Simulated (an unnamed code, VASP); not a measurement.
# Two plane-wave programs on Co

File INCAR:

```
ALGO = Normal ; EDIFF = 1E-6
EDIFFG = -0.04 ; ENCUT = 600
GGA = PS ; IBRION = 2
ISIF = 3 ; ISMEAR = 0
ISPIN = 2 ; LASPH = True
LCHARG = False ; LMAXMIX = 4
LORBIT = 11 ; LREAL = False
LWAVE = False ; MAGMOM = 1.55 1.55 1.55 1.55
NELM = 150 ; NSW = 90
PREC = Accurate ; SIGMA = 0.1
```

KPOINTS

```
k-points
0
Gamma
  6 6 4
```

The input POSCAR:

```
Co
1.0
    2.3371579601     -1.5446826214      0.0000000000
    2.3371579601      1.5446826214      0.0000000000
    0.0000000000      0.0000000000      6.3011453754
Co
4
Direct
    0.8500000000      0.1500000000      0.1170000000
    0.6500000000      0.3500000000      0.6170000000
    0.1500000000      0.8500000000      0.8830000000
    0.3500000000      0.6500000000      0.3830000000
```

Input for the unnamed code:

```yaml
crystal:
  lattice:
    - [2.3371579601, -1.5446826214, 0.0]
    - [2.3371579601, 1.5446826214, 0.0]
    - [0.0, 0.0, 6.3011453754]
  atoms:
    - { symbol: Co, position: [0.85, 0.15, 0.117], spin: 1.55 }
    - { symbol: Co, position: [0.65, 0.35, 0.617], spin: 1.55 }
    - { symbol: Co, position: [0.15, 0.85, 0.883], spin: 1.55 }
    - { symbol: Co, position: [0.35, 0.65, 0.383], spin: 1.55 }
basis:
  ecutwfc: 420
kpoints:
  mp_grid: { grid: [6, 6, 4] }
hamiltonian:
  xc: pbesol
scf:
  occupations: { method: gaussian, width: 0.1 }
  lower_state_search: "off"
output:
  forces: true
  stress: true
  eigenvalues: true
  populations: true
magnetization:
  spin_polarized: true
relax:
  adjacent_minimum: "off"
  f_tol: 0.04
  max_steps: 70
  cell: { stress_tol: 0.4 }
```

Alike in both runs: task relaxation of cell and atoms; functional PBEsol; k mesh 6 × 6 × 4; occupations gaussian, width 0.1 eV; collinear spin.

|  | VASP | unnamed code |
| --- | --- | --- |
| version | VASP 6.6.1 | unnamed code |
| potentials or method | VASP PAW PBE potentials, release 64 (Co) | scalar-relativistic, plane waves, PAW |
| plane-wave cutoff (eV) | 600 | 420 |
| valence electrons in the cell | 36 | 68 |

```csv
,VASP,unnamed code,unnamed code less VASP
"gap on the k mesh at the Fermi level, each at its own relaxed structure (eV)",none,none,-
net moment per atom (μB),1.61,1.62,+0.015
size of the moment on the site where the two differ most (μB),1.61,1.68,+0.068
relaxed volume (Å³/atom),10.37,10.41,+0.044
relaxed length of the cell vector where the two differ most in proportion (Å),6.905,6.925,+0.0195
```

VASP's potentials were made for PBE, not for PBEsol. Site moments also hang on the region over which each program counts them. A gap of «none» marks a metal or a gap that the smearing closes. VASP's potentials hold 36 valence electrons a cell and the unnamed code's 68, so a difference there can come from the potentials and not from the codes.

The k mesh is coarse, so the values compare programs but aren't converged.
